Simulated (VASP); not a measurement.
Crystal: Au.

```xyz
2
Lattice="0.0000 3.0803 3.0803 3.0803 0.0000 3.0803 3.0803 3.0803 0.0000" Properties=species:S:1:pos:R:3 pbc="T T T"
Au    0.0000    0.0000    0.0000
Au    1.5402    1.5402    1.5402
```

This isn't the form of Au at room conditions, which is fcc.

Program: VASP 6.6.1. Alike in all runs: no spin polarisation; cell as given; k mesh 10 × 10 × 10; smearing fermi-dirac 0.05 eV.

**Question.** Order these runs on this cell by their pressure, lowest first.
A. level r2SCAN; potentials or basis VASP PAW PBE potentials, release 64 (Au); cutoff (eV) 440
B. level PBE; potentials or basis VASP PAW PBE potentials, release 64 (Au); cutoff (eV) 400
C. level LDA; potentials or basis VASP PAW LDA potentials, release 64 (Au); cutoff (eV) 400
D. level PBEsol; potentials or basis VASP PAW PBE potentials, release 64 (Au); cutoff (eV) 500

**Answer.** C (-6.0 GPa), D (-3.9 GPa), A (-2.3 GPa), B (-0.1 GPa).

Caveats: the cell stands under tension (at least some runs); the PAW data sets were made with another functional, which shifts forces and pressure a little (at least some runs).

Run times: 4 timed runs behind this (inputs of 2 atoms) took 44 s to 4.7 min of wall time each, on one MPI rank of Intel Xeon 8259CL. Among them: PBEsol single point, 47 s. Launch command: `mpirun -np 1 vasp_std > vasp.out`. The hosts were shared, so the times are rough.
